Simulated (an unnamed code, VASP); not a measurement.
# Two plane-wave programs on Si8N

```xyz
18
Lattice="7.6310 0.0000 0.0000 0.0000 6.3129 0.0000 0.0000 0.0000 23.0319" Properties=species:S:1:pos:R:3 pbc="T T T"
Si    0.0000    5.9146    4.0000
Si    3.8155    5.9146    4.0000
Si    0.0000    3.5548    4.0000
Si    3.8155    3.5548    4.0000
Si    1.9078    2.7581    5.1014
Si    5.7233    2.7581    5.1014
Si    1.9078    0.3983    5.1014
Si    5.7233    0.3983    5.1014
Si    1.9078    5.8917    7.3178
Si    5.7233    5.8917    7.3178
Si    1.9078    3.5778    7.3178
Si    5.7233    3.5778    7.3178
Si    0.0000    2.6933    8.2319
Si    3.8155    2.6933    8.2319
Si    0.0000    0.4632    8.2319
Si    3.8155    0.4632    8.2319
N     0.9539    5.8498   11.9319
N     0.9539    5.8498   13.0319
```

Alike in both runs: task single point; functional PBE; dispersion D3(BJ); k mesh 4 × 4 × 1; occupations gaussian, width 0.05 eV; no spin polarisation.

```csv
,VASP,unnamed code
version,VASP 6.6.1,unnamed code
potentials or method,"VASP PAW PBE potentials, release 64 (Si, N)","scalar-relativistic, plane waves, PAW"
plane-wave cutoff (eV),520,420
valence electrons in the cell,74,74
```

The unnamed code gave:

* gap on the k mesh at the Fermi level (eV): none
* rms of the force components (eV/Å): 0.323
* work function, face that differs most (eV): 4.59

Question: Estimate VASP's values.

Answer: gap on the k mesh at the Fermi level (eV): none; rms of the force components (eV/Å): 0.516; work function, face that differs most (eV): 4.60.

Atom by atom the forces differ by 0.346 eV/Å (rms over components). A gap of «none» marks a metal or a gap that the smearing closes. One of these differences is far larger than is usual between the two programs; its cause wasn't traced.

Noted on VASP's run: the standard files for N, O and F lose accuracy on very short bonds.

How long it took:

- unnamed code: 107 s of wall time on 1 thread of an Arm Neoverse N1, started by `dft run input.yaml --threads 1 --pin off --max-ram 3072MiB --backend cpu --events-out ev --progress --plain --runs-dir out`.

Each run was timed once on a host shared with other jobs, which can slow it. A time includes anything else that the run computed. The unnamed code was a development build.
